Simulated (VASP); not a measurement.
Input of a VASP 6.6.1 run:

Contents of INCAR:

```
SYSTEM = Nb
PREC = Accurate ; ENCUT = 500
EDIFF = 1E-6 ; ISMEAR = 1
SIGMA = 0.1 ; LREAL = .FALSE.
LASPH = .TRUE. ; NELM = 120
ALGO = Normal ; ISIF = 2
LWAVE = .FALSE. ; LCHARG = .FALSE.
GGA = PS ; NBANDS = 12
GGA_COMPAT = .FALSE.
```

The input KPOINTS:

```
Automatic mesh
0
G
  7 7 7
  0 0 0
```

POSCAR

```
Nb
1.0
    2.6837909117      0.0000000000      0.0000000000
    0.0000000000      2.6837909117      0.0000000000
    0.0000000000      0.0000000000      2.6837909117
Nb
1
Direct
    0.0000000000      0.0000000000      0.0000000000
```

Potentials or basis: VASP PAW PBE potentials, release 64 (Nb_sv).

Command:

```console
$ cat potpaw_PBE.64/Nb_sv/POTCAR > POTCAR
$ mpirun -np 1 vasp_std > vasp.out
```

Question: What does it give for the pressure?

Answer: -0.3 GPa.

Question: Predict the band gap on the k mesh.

Answer: Zero (an odd number of electrons rules out a gap without spin polarisation).

Caveat: the PAW data sets were made with another functional, which shifts forces and pressure a little.

The PBEsol single point behind this needed 9.6 s on one MPI rank of Intel Xeon 8481C. The host was shared, so the time is rough.
